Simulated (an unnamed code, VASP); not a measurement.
**Two plane-wave programs on TiAl2**

Contents of INCAR:

```
SYSTEM = TiAl2
PREC = Accurate ; ENCUT = 520
EDIFF = 1E-6 ; ISMEAR = 0
SIGMA = 0.15 ; LREAL = .False.
LASPH = .True. ; NELM = 100
ALGO = Fast ; ISIF = 2
LWAVE = .False. ; LCHARG = .False.
NBANDS = 27
```

KPOINTS

```
Automatic mesh
0
Gamma
  12 12 12
  0 0 0
```

The input POSCAR:

```
TiAl2
1.0
    1.9490514646     -6.0266765161      0.0000000000
    1.9490514646      6.0266765161      0.0000000000
    0.0000000000      0.0000000000      3.8616017952
Ti Al
2 4
Direct
    0.6560576955      0.3439423045      0.0000000000
    0.3439423045      0.6560576955      0.0000000000
    0.0000000000      0.0000000000      0.0000000000
    0.8269820961      0.1730179039      0.5000000000
    0.1730179039      0.8269820961      0.5000000000
    0.5000000000      0.5000000000      0.5000000000
```

Input for the unnamed code:

```yaml
crystal:
  lattice:
    - [1.9490514646, -6.0266765161, 0.0]
    - [1.9490514646, 6.0266765161, 0.0]
    - [0.0, 0.0, 3.8616017952]
  atoms:
    - { symbol: Ti, position: [0.6560576955, 0.3439423045, 0.0] }
    - { symbol: Ti, position: [0.3439423045, 0.6560576955, 0.0] }
    - { symbol: Al, position: [0.0, 0.0, 0.0] }
    - { symbol: Al, position: [0.8269820961, 0.1730179039, 0.5] }
    - { symbol: Al, position: [0.1730179039, 0.8269820961, 0.5] }
    - { symbol: Al, position: [0.5, 0.5, 0.5] }
basis:
  ecutwfc: 520.0
kpoints:
  mp_grid: { grid: [12, 12, 12] }
hamiltonian:
  xc: lda
  pseudopotentials: { kind: paw, paw: { folder: soft_1 } }
scf:
  occupations: { method: gaussian, width: 0.15 }
output:
  forces: true
  stress: true
  eigenvalues: true
  write_density: true
  write_potential: true
  elf: true
  volumetric_format: npy
```

Change from the starting cell: volume 15.120 Å^3 an atom, stretch along c over the lengths across it, relative to the relaxed cell 0.9736.

Alike in both runs: task single point; functional LDA; k mesh 12 × 12 × 12; occupations gaussian, width 0.15 eV; no spin polarisation.

|  | VASP | unnamed code |
| --- | --- | --- |
| version | VASP 6.6.1 | unnamed code |
| potentials or method | VASP PAW LDA potentials, release 64 (Ti_sv, Al), cutoff 520 eV | scalar-relativistic, plane waves, PAW |
| valence electrons in the cell | 36 | 36 |

```tsv
	VASP	unnamed code	unnamed code less VASP
gap on the k mesh at the Fermi level (eV)	none	none	-
pressure (GPa)	0.2	0.0	-0.20
traceless stress, the component that is largest in VASP (GPa)	2.35	2.36	+0.008
rms of the force components (eV/Å)	0.022	0.023	+0.0013
```

LDA's correlation is that of Perdew and Zunger in VASP and of Perdew and Wang (1992) in the unnamed code. Atom by atom the forces differ by 0.002 eV/Å (rms over components). A gap of «none» marks a metal or a gap that the smearing closes.

Time and hardware:

|  | unnamed code | VASP |
| --- | --- | --- |
| wall time | 18 s | not given |
| run on | 4 threads | 1 core |
| processor | Arm Neoverse V1 | Intel Xeon Platinum 8259CL (Skylake/Cascade Lake) |
| launch command | `dft run input.yaml --threads 4 --pin off --max-ram 8192MiB --backend cpu --events-out ev --progress --plain --runs-dir out` | `mpirun -np 1 vasp_std > vasp.out` |

Each time is that of a single run on a shared host, so it is rough. A run may also have computed things that aren't shown. The unnamed code was a development build.
